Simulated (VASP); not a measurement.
# LaTiO3 (Pm-3m) in VASP: single point with LDA

Aim: the single point of LaTiO3 with LDA.

Program: VASP 6.6.1. These are calculated values, not measurements. Logs are shortened: lines on timing, memory, paths and dates and some standing lists are left out, and cuts for length are marked.

**1. The cell of the first run**

The structure is cubic, space group Pm-3m (No. 221). Conventional cell: a = 4.096 Å, b = 4.096 Å, c = 4.096 Å, α = 90.00°, β = 90.00°, γ = 90.00°. Within 2.7 Å of Ti (site symmetry m-3m) lie 6 O at 2.05 Å. O (site symmetry 4/mmm) has 2 Ti at 2.05 Å within 2.7 Å. La (site symmetry m-3m) has 12 O at 2.90 Å and 8 Ti at 3.55 Å within 3.8 Å.

**2. Single point, LDA, collinear spin, ferrimagnetic start**

File INCAR:

```
  PREC = Accurate
  ENCUT = 600
  EDIFF = 1E-6
  ISMEAR = 0
  SIGMA = 0.0476
  LREAL = False
  LASPH = True
  NELM = 200
  ALGO = Normal
  ISIF = 2
  LWAVE = False
  LCHARG = False
  ISPIN = 2
  MAGMOM = -0.73 0.6 0.6 0.6 0.6
  LORBIT = 11
  LMAXMIX = 6
  NBANDS = 32
  GGA_COMPAT = False
```

File KPOINTS:

```
regular mesh
0
Gamma
  6 6 6
```

File POSCAR:

```
LaTiO3
1.0
    4.0959588800      0.0000000000      0.0000000000
    0.0000000000      4.0959588800      0.0000000000
    0.0000000000      0.0000000000      4.0959588800
Ti O La
1 3 1
Direct
    0.0000000000      0.0000000000      0.0000000000
    0.5000000000      0.0000000000      0.0000000000
    0.0000000000      0.5000000000      0.0000000000
    0.0000000000      0.0000000000      0.5000000000
    0.5000000000      0.5000000000      0.5000000000
```

Potentials or basis: VASP PAW LDA potentials, release 64 (Ti_sv, O, La).

Command:

```sh
cat potpaw_LDA.64/Ti_sv/POTCAR potpaw_LDA.64/O/POTCAR potpaw_LDA.64/La/POTCAR > POTCAR
mpirun -np 1 vasp_std > vasp.out
```

OUTCAR:

```text
PREC = Accurate
   ENCUT = 600
   EDIFF = 1E-6
   ISMEAR = 0
   LREAL = False
   LASPH = True
   NELM = 200
   ISIF = 2
   ISPIN = 2
   LORBIT = 11

 ion  position               nearest neighbor table
   1  0.000  0.000  0.000-   2 2.05   3 2.05   4 2.05   4 2.05   3 2.05   2 2.05
   2  0.500  0.000  0.000-   1 2.05   1 2.05
   3  0.000  0.500  0.000-   1 2.05   1 2.05
   4  0.000  0.000  0.500-   1 2.05   1 2.05
   5  0.500  0.500  0.500-

  LATTYP: Found a simple cubic cell.
 ALAT       =     4.0959588800

  Lattice vectors:

 A1 = (   4.0959588800,   0.0000000000,   0.0000000000)
 A2 = (   0.0000000000,   4.0959588800,   0.0000000000)
 A3 = (   0.0000000000,   0.0000000000,   4.0959588800)

Analysis of symmetry for initial positions (statically):
=====================================================================
 Subroutine PRICEL returns:
 Original cell was already a primitive cell.

 Routine SETGRP: Setting up the symmetry group for a
 simple cubic supercell.

 Subroutine GETGRP returns: Found 48 space group operations
 (whereof 48 operations were pure point group operations)
 out of a pool of 48 trial point group operations.

The static configuration has the point symmetry O_h .

Analysis of symmetry for dynamics (positions and initial velocities):
=====================================================================
 Subroutine PRICEL returns:
 Original cell was already a primitive cell.

 Routine SETGRP: Setting up the symmetry group for a
 simple cubic supercell.

 Subroutine GETGRP returns: Found 48 space group operations
 (whereof 48 operations were pure point group operations)
 out of a pool of 48 trial point group operations.

The dynamic configuration has the point symmetry O_h .

Analysis of structural, dynamic, and magnetic symmetry:
=====================================================================
 Subroutine PRICEL returns:
 Original cell was already a primitive cell.

 Routine SETGRP: Setting up the symmetry group for a
 simple cubic supercell.

 Subroutine GETGRP returns: Found 48 space group operations
 (whereof 48 operations were pure point group operations)
 out of a pool of 48 trial point group operations.

The overall configuration has the point symmetry O_h .

 Subroutine INISYM returns: Found 48 space group operations
 (whereof 48 operations are pure point group operations),
 and found     1 'primitive' translations

----------------------------------------------------------------------------------------

                                     Primitive cell

  volume of cell :      68.7174

  direct lattice vectors                    reciprocal lattice vectors
     4.095958880  0.000000000  0.000000000     0.244143076  0.000000000  0.000000000
     0.000000000  4.095958880  0.000000000     0.000000000  0.244143076  0.000000000
     0.000000000  0.000000000  4.095958880     0.000000000  0.000000000  0.244143076

  length of vectors
     4.095958880  4.095958880  4.095958880     0.244143076  0.244143076  0.244143076

  position of ions in fractional coordinates (direct lattice)
     0.000000000  0.000000000  0.000000000
     0.500000000  0.000000000  0.000000000
     0.000000000  0.500000000  0.000000000
     0.000000000  0.000000000  0.500000000
     0.500000000  0.500000000  0.500000000

  ion indices of the primitive-cell ions
   primitive index   ion index
                 1           1
                 2           2
                 3           3
                 4           4
                 5           5

----------------------------------------------------------------------------------------

 KPOINTS: regular mesh

Automatic generation of k-mesh.
 Grid dimensions read from file:
 generate k-points for:    6    6    6

 Generating k-lattice:

  Cartesian coordinates                     Fractional coordinates (reciprocal lattice)
     0.040690513  0.000000000  0.000000000     0.166666667  0.000000000  0.000000000
     0.000000000  0.040690513  0.000000000     0.000000000  0.166666667  0.000000000
     0.000000000  0.000000000  0.040690513     0.000000000  0.000000000  0.166666667

  Length of vectors
     0.040690513  0.040690513  0.040690513

  Shift w.r.t. Gamma in fractional coordinates (k-lattice)
     0.000000000  0.000000000  0.000000000

 Subroutine IBZKPT returns following result:
 ===========================================

 Found     20 irreducible k-points:

 Following reciprocal coordinates:
            Coordinates               Weight
  0.000000  0.000000  0.000000      1.000000
  0.166667  0.000000  0.000000      6.000000
  0.333333  0.000000  0.000000      6.000000
  0.500000  0.000000  0.000000      3.000000
  0.166667  0.166667  0.000000     12.000000
  0.333333  0.166667  0.000000     24.000000
[... 12 lines left out ...]
  0.500000  0.500000  0.333333      6.000000
  0.500000  0.500000  0.500000      1.000000
   k-points           NKPTS =     20   k-points in BZ     NKDIM =     20   number of bands    NBANDS=     32
   number of dos      NEDOS =    301   number of ions     NIONS =      5
   total plane-waves  NPLWV =  46656
   dimension x,y,z NGX =    36 NGY =   36 NGZ =   36
   dimension x,y,z NGXF=    72 NGYF=   72 NGZF=   72
   ions per type =               1   3   1
   NGX,Y,Z   is equivalent  to a cutoff of  14.61, 14.61, 14.61 a.u.
   NGXF,Y,Z  is equivalent  to a cutoff of  29.22, 29.22, 29.22 a.u.
 SYSTEM =  unknown system
   PREC   = accura    normal or accurate (medium, high low for compatibility)
   ISTART =      0    job   : 0-new  1-cont  2-samecut
   ICHARG =      2    charge: 1-file 2-atom 10-const
   ISPIN  =      2    spin polarized calculation?
   LNONCOLLINEAR =      F non collinear calculations
   LSORBIT =      F    spin-orbit coupling
   LASPH  =      T    aspherical Exc in radial PAW
   ENCUT  =  600.0 eV  44.10 Ry    6.64 a.u.   8.18  8.18  8.18*2*pi/ulx,y,z
   NELM   =    200;   NELMIN=  2; NELMDL= -5     # of ELM steps
   EDIFF  = 0.1E-05   stopping-criterion for ELM
   LREAL  =      F    real-space projection
   EDIFFG = 0.1E-04   stopping-criterion for IOM
   NSW    =      0    number of steps for IOM
   IBRION =     -1    ionic relax: 0-MD 1-quasi-New 2-CG
   NFREE  =      0    steps in history (QN), initial steepest desc. (CG)
   ISIF   =      2    stress and relaxation
   ISYM   =      2    0-nonsym 1-usesym 2-fastsym
   POTIM  = 0.5000    time-step for ionic-motion
   TEBEG  =    0.0;   TEEND  =   0.0 temperature during run
   PSTRESS=    0.0 pullay stress
   NELECT =      41.0000    total number of electrons
   NUPDOWN=      -1.0000    fix difference up-down
   EMIN   =  10.00;   EMAX   =-10.00  energy-range for DOS
   EFERMI =   0.00;   METHOD = LEGACY
   ISMEAR =     0;   SIGMA  =   0.05  broadening in eV -4-tet -1-fermi 0-gaus
   EFERMI_NEDOS =   21; number of points for ismear=-14 and -15
   IALGO  =     38    algorithm
   IMIX   =      4    mixing-type and parameters
     AMIX     =   0.40;   BMIX     =  1.00
     AMIX_MAG =   1.60;   BMIX_MAG =  1.00
  volume/ion in A,a.u.               =      13.74        92.75
  Fermi-wavevector in a.u.,A,eV,Ry     =   1.378205  2.604430 25.843578  1.899449
  Thomas-Fermi vector in A             =   2.503288
   LORBIT       =     11    0 simple, 1 ext, 2 COOP (PROOUT), +10 PAW based schemes
   GGA     = CA    functional components
   LHFCALC =     F    Hartree Fock is set to
   AEXX    =    0.0000 exact exchange contribution
   IVDW    =     0    specifies the selected vdW correction
   LEPSILON=     F    determine dielectric tensor
   LRPA    =     F    only Hartree local field effects (RPA)
 spin polarized calculation
 Gauss-broadening in eV      SIGMA  =   0.05
  energy-cutoff  :      600.00
  volume of cell :       68.72
 maximum number of plane-waves:      2320
 NGX is ok and might be reduce to    36

 number of electron      40.9999988 magnetization      -0.0005265

 number of electron      40.9999988 magnetization       0.0000269

 Free energy of the ion-electron system (eV)
  ---------------------------------------------------
  ext. energy  EPLUGINS =         0.00000000
  ---------------------------------------------------
  free energy    TOTEN  =       -47.18330735 eV

  energy without entropy =      -47.17998313  energy(sigma->0) =      -47.18164524

 E-fermi :   8.7747     XC(G=0): -11.4827

 val. band max:        8.7215836857   @ k =   0.1667   0.1667   0.0000
 cond. band min:       8.7843561177   @ k =   0.1667   0.1667   0.1667
 fundamental gap:      0.0627724320
 Fermi energy:         8.7747040036

 spin component 1

 k-point     1 :       0.0000    0.0000    0.0000
  band No.  band energies     occupation
      1     -48.7746      1.00000
      2     -25.4341      1.00000
      3     -25.4341      1.00000
      4     -25.4341      1.00000
      5     -25.0990      1.00000
      6     -10.8157      1.00000
[... 689 lines left out ...]
     31      10.6592      0.00000
     32      10.6592      0.00000
 Fermi energy:         8.7747040036

 spin component 2

 k-point     1 :       0.0000    0.0000    0.0000
  band No.  band energies     occupation
      1     -48.7745      1.00000
      2     -25.4340      1.00000
      3     -25.4340      1.00000
      4     -25.4340      1.00000
      5     -25.0988      1.00000
      6     -10.8157      1.00000
[... 689 lines left out ...]
     31      10.6593      0.00000
     32      10.6593      0.00000

------------------------ aborting loop because EDIFF is reached ----------------------------------------

  FORCE on cell =-STRESS in cart. coord.  units (eV):
  Direction    XX          YY          ZZ          XY          YZ          ZX
  --------------------------------------------------------------------------------------
  -------------------------------------------------------------------------------------
  Total      -10.7170494    -10.7170494    -10.7170494      0.0000000     -0.0000000      0.0000000
  in kB     -249.8728384   -249.8728384   -249.8728384      0.0000000     -0.0000000      0.0000000
  external PRESSURE =    -249.8728384 kB  Pullay stress =       0.0000000 kB

 VOLUME and BASIS-vectors are now :
 -----------------------------------------------------------------------------
  energy-cutoff  :      600.00
  volume of cell :       68.72
      direct lattice vectors                 reciprocal lattice vectors
     4.095958880  0.000000000  0.000000000     0.244143076  0.000000000  0.000000000
     0.000000000  4.095958880  0.000000000     0.000000000  0.244143076  0.000000000
     0.000000000  0.000000000  4.095958880     0.000000000  0.000000000  0.244143076

 POSITION                                       TOTAL-FORCE (eV/Angst)
 -----------------------------------------------------------------------------------
      0.00000      0.00000      0.00000         0.000000      0.000000      0.000000
      2.04798      0.00000      0.00000         0.000000      0.000000      0.000000
      0.00000      2.04798      0.00000         0.000000      0.000000      0.000000
      0.00000      0.00000      2.04798         0.000000      0.000000      0.000000
      2.04798      2.04798      2.04798         0.000000      0.000000      0.000000
 -----------------------------------------------------------------------------------
    total drift:                                0.000000      0.000000     -0.000000

  FREE ENERGIE OF THE ION-ELECTRON SYSTEM (eV)
  ---------------------------------------------------
  free  energy   TOTEN  =       -47.1833073467 eV

  energy  without entropy=      -47.1799831299  energy(sigma->0) =      -47.18164524

 total charge

# of ion       s       p       d       f       tot
--------------------------------------------------
    1        2.184   6.218   1.829   0.000  10.231
    2        1.543   3.406   0.000   0.000   4.949
    3        1.543   3.406   0.000   0.000   4.949
    4        1.543   3.406   0.000   0.000   4.949
    5        2.002   5.654   0.427   0.236   8.320
--------------------------------------------------
tot          8.816  22.089   2.256   0.236  33.398

 magnetization (x)

# of ion       s       p       d       f       tot
--------------------------------------------------
    1        0.000  -0.000   0.000   0.000   0.000
    2       -0.000  -0.000   0.000   0.000  -0.000
    3       -0.000  -0.000   0.000   0.000  -0.000
    4       -0.000  -0.000   0.000   0.000  -0.000
    5        0.000   0.000   0.000   0.000   0.000
--------------------------------------------------
tot          0.000  -0.000   0.000   0.000   0.000
```

Wall time 2 min (1 thread of Intel Xeon 8481C, shared host); peak memory 0.26 GiB.

What came out:

- Free energy: -47.1833 eV
- Pressure: -25.0 GPa
- Net moment: 0.00 μB per cell
- Valence electrons inside the program's atomic spheres: Ti 10.23; O 4.95; La 8.32

Caveat: the cell stands under tension; spin-orbit coupling is left out, which moves the levels of the heavy elements; semilocal functionals often make such compounds metallic where correlation or magnetic order opens a gap, which also shifts bond lengths.
